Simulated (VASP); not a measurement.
# CoSn: single point with PBE

CoSn:

```
Co Sn
1.0
     5.08472    0.00000    0.00000
    -2.54236    4.40350    0.00000
     0.00000    0.00000    4.32241
Co Sn
3 3
Direct
  0.00000 0.50000 0.00000
  0.50000 0.50000 0.00000
  0.50000 0.00000 0.00000
  0.66667 0.33333 0.50000
  0.33333 0.66667 0.50000
  0.00000 0.00000 0.00000
```

This cell differs from its parent crystal: biaxial strain in the a-b plane: -4.0 %, then relaxed in part.

```yaml
Program: VASP 6.6.1
Task: single point
Functional: PBE
Potentials_or_basis: VASP PAW PBE potentials, release 64 (Co, Sn_d)
Cutoff: 520 eV
k_mesh: 12 × 12 × 8
Occupations: gaussian, width 0.1 eV
Spin: no spin polarisation
```

The pressure is 9.4 GPa and the band gap on the k mesh is zero (an odd number of electrons rules out a gap without spin polarisation).

Stress tensor (GPa, compression positive):
```
14.16  0.00  0.00
 0.00 14.16  0.00
 0.00  0.00 -0.17
```

Levels at points of the mesh, in eV from the Fermi level:
```
           k point  band 30  band 31  band 32  band 33  band 34  band 35  band 36  band 37  band 38  band 39
(0.00, 0.00, 0.00)    -0.41    -0.38    -0.38    -0.26    -0.26     0.73     0.82     1.48     1.48     2.61
(0.50, 0.00, 0.00)    -0.97    -0.62    -0.35    -0.29     0.83     0.89     1.63     1.66     2.25     3.35
(0.00, 0.00, 0.50)    -0.96    -0.96    -0.44    -0.33    -0.33    -0.33    -0.33     0.08     0.73     1.24
(0.50, 0.00, 0.50)    -1.17    -0.99    -0.76    -0.49    -0.37    -0.33    -0.02     0.52     1.55     4.34
```

It took 4.8 min on 1 thread of Intel(R) Xeon(R) Platinum 8488C (Sapphire Rapids), with other jobs on the host, peak memory 0.44 GiB.

Caveat: the cell differs from its parent crystal (biaxial strain in the a-b plane: -4.0 %, then relaxed in part); the stress differs along the axes, from -0 to 14 GPa; spin-orbit coupling is left out, which moves the levels of the heavy elements; the run has no spin polarisation. Spin polarisation is off, so any magnetic state and its effect on volume and gap are missing.
